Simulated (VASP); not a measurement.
A run of VASP 6.6.1:

The input INCAR:

```
  PREC = Accurate
  ENCUT = 520
  EDIFF = 1E-7
  ISMEAR = 0
  SIGMA = 0.1
  LREAL = False
  LASPH = True
  NELM = 80
  ALGO = Normal
  ISIF = 2
  LWAVE = False
  LCHARG = False
  GGA = PS
  NBANDS = 37
```

File KPOINTS:

```
Automatic mesh
0
Gamma
  12 12 12
```

The input POSCAR:

```
Ta4C3
1.0
    1.5197228887      0.8774124189      9.9601444330
   -1.5197228887      0.8774124189      9.9601444330
    0.0000000000     -1.7548248377      9.9601444330
Ta C
4 3
Direct
    0.3732873452      0.3732873452      0.3732873452
    0.6236542575      0.6236542575      0.6236542575
    0.2103284309      0.2103284309      0.2103284309
    0.7944319482      0.7944319482      0.7944319482
    0.5029134196      0.5029134196      0.5029134196
    0.9958769142      0.9958769142      0.9958769142
    0.0845076943      0.0845076943      0.0845076943
```

Potentials or basis: VASP PAW PBE potentials, release 64 (Ta_pv, C).

The run is started by

```sh
$ cat potpaw_PBE.64/Ta_pv/POTCAR potpaw_PBE.64/C/POTCAR > POTCAR
$ mpirun -np 1 vasp_std > vasp.out
```

Hardware: 1 thread of Intel(R) Xeon(R) 6975P-C (Granite Rapids), on a shared host.

Problem. How long does it take, and how much memory?

Solution. Run time: 51 min on 1 thread of Intel(R) Xeon(R) 6975P-C (Granite Rapids), on a shared host, peak memory 1.2 GiB. Counts: scf iterations 17, k points 189.
